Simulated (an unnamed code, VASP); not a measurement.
## Two plane-wave programs on EuRu3

```xyz
4
Lattice="4.1140 0.0000 0.0000 0.0000 4.1140 0.0000 0.0000 0.0000 4.1140" Properties=species:S:1:pos:R:3 pbc="T T T"
Eu    0.0000    0.0000    0.0000
Ru    0.0000    2.0570    2.0570
Ru    2.0570    2.0570    0.0000
Ru    2.0570    0.0000    2.0570
```

Alike in both runs: task single point; functional PBE; k mesh 8 × 8 × 8; occupations gaussian, width 0.05 eV; collinear spin; Hubbard terms Eu f U = 6.0 eV.

```csv
,VASP,unnamed code
version,VASP 6.6.1,unnamed code
potentials or method,"VASP PAW PBE potentials, release 64 (Eu, Ru_pv)","scalar-relativistic, plane waves, PAW"
plane-wave cutoff (eV),520,420
valence electrons in the cell,59,65
```

```tsv
	VASP	unnamed code	unnamed code less VASP
gap on the k mesh at the Fermi level (eV)	none	none	-
pressure (GPa)	-3.3	-2.7	+0.52
net moment per atom (μB)	1.21	1.20	-0.012
size of the moment on the site where the two differ most (μB)	6.46	6.61	+0.148
```

Site moments also hang on the region over which each program counts them. The programs project onto different local orbitals, so the same U acts differently, and such runs can settle in different states. A gap of «none» marks a metal or a gap that the smearing closes. VASP's potentials hold 59 valence electrons a cell and the unnamed code's 65, so a difference there can come from the potentials and not from the codes. The unnamed code's warnings: filled band counts differ across k points.

Neither program's run includes spin-orbit coupling.

Run times:

|  | VASP | unnamed code |
| --- | --- | --- |
| wall time | not given | 21 s |
| run on | 1 core | 2 threads |
| processor | Intel Xeon Platinum 8488C (Sapphire Rapids) | Arm Neoverse V1 |
| launch command | `mpirun -np 1 vasp_std > vasp.out` | `dft run input.yaml --threads 2 --pin off --max-ram 2662MiB --backend cpu --events-out ev --progress --plain --runs-dir out` |

Each run was timed once on a host shared with other jobs, which can slow it. A run may also have computed things that aren't shown. The unnamed code was a development build.
